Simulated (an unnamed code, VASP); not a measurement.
**Two plane-wave programs on Fe**

```
Fe
1.0
     0.00000    1.81950    1.81950
     1.81950    0.00000    1.81950
     3.63900    3.63900    0.00000
Fe
2
Cartesian
  0.0000 0.0000 0.0000
  1.8195 1.8195 0.0000
```

Alike in both runs: task single point; functional PBE; k mesh 12 × 12 × 6; occupations fermi-dirac, width 0.05 eV; collinear spin.

|  | VASP | unnamed code |
| --- | --- | --- |
| version | VASP 6.6.1 | unnamed code |
| potentials or method | VASP PAW PBE potentials, release 64 (Fe) | PAW, plane waves, scalar-relativistic |
| plane-wave cutoff (eV) | 520 | 420 |
| valence electrons in the cell | 16 | 32 |

The unnamed code gave:

* pressure (GPa): -0.7
* net moment per atom (μB): 2.56
* size of the moment on the site where the two differ most (μB): 2.61

Estimate VASP's values.

pressure (GPa): -0.9; net moment per atom (μB): 2.57; size of the moment on the site where the two differ most (μB): 2.57.

Site moments also hang on the region over which each program counts them. VASP's potentials hold 16 valence electrons a cell and the unnamed code's 32, so a difference there can come from the potentials and not from the codes.
